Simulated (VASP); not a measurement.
Input of a VASP 6.6.1 run:

The input INCAR:

```
SYSTEM = HAuOF
ALGO = Normal ; EDIFF = 1E-6
ENCUT = 520 ; GGA = PE
GGA_COMPAT = .False. ; ISIF = 2
ISMEAR = -1 ; LASPH = .True.
LCHARG = .False. ; LREAL = .False.
LWAVE = .False. ; NBANDS = 64
NELM = 120 ; NELMDL = -8
PREC = Accurate ; SIGMA = 0.05
```

File KPOINTS:

```
k-points
0
Gamma
  3 3 1
  0 0 0
```

File POSCAR:

```
HAuOF
1.0
    4.5412550000      0.0000000000      0.0000000000
    0.0538390000      5.4081720000      0.0000000000
    0.0000000000      0.0000000000     15.1047300000
O F H Au
4 4 4 4
Direct
    0.5219040013      0.1023207102      0.2581973991
    0.9583260725      0.8939046317      0.0514181319
    0.0265910672      0.3878820792      0.1587441153
    0.4434707953      0.6005132603      0.3709390370
    0.4061099607      0.1152345007      0.0493929385
    0.0695326294      0.8875276156      0.2611860656
    0.8950133694      0.3941949331      0.3705403539
    0.5987014529      0.6027792755      0.1583443729
    0.3049593035     -0.0057200474      0.2526019333
    0.1596894810      0.9855559328      0.0438015112
    0.7920245528      0.5084890052      0.1499293268
    0.6618963633      0.4796862970      0.3705353224
    0.2445938048      0.5137569589      0.0500668334
    0.2431108327      0.4896769186      0.2569097892
    0.7291150725      0.9774983118      0.3692374508
    0.7570943002      0.0099133312      0.1589265747
```

Potentials or basis: VASP PAW PBE potentials, release 64 (O, F, H, Au).

Command:

```bash
$ cat potpaw_PBE.64/O/POTCAR potpaw_PBE.64/F/POTCAR potpaw_PBE.64/H/POTCAR potpaw_PBE.64/Au/POTCAR > POTCAR
$ mpirun -np 1 vasp_std > vasp.out
```

Task: Predict the band gap on the k mesh.

Result: 0.23 eV.

Task: Estimate the largest force.

Result: 4.886 eV/Å.

Forces on the atoms (eV/Å):
```
O   -2.873  1.199  0.297
O    1.313 -1.189 -0.826
O   -1.894 -1.873 -1.807
O    1.126  0.273 -0.669
F    0.668  0.853 -0.472
F    1.244 -0.560  0.046
F    0.775 -1.366  0.475
F   -1.059  1.499 -0.107
H    1.280  0.848  0.485
H   -0.847 -0.098  0.155
H    2.146 -1.362  0.366
H   -1.478  1.290  0.265
Au  -0.861  0.901 -2.528
Au   1.233  0.101  4.727
Au  -0.975 -1.260  2.784
Au   0.204  0.745 -3.191
```

Caveat: the k points lie up to 0.46 Å⁻¹ apart; spin-orbit coupling is left out, which moves the levels of the heavy elements.

The PBE single point behind this (16 atoms in its input) took 2.8 min on one MPI rank of AMD EPYC 9R45 (Zen 5). The host was shared, so the time is rough.
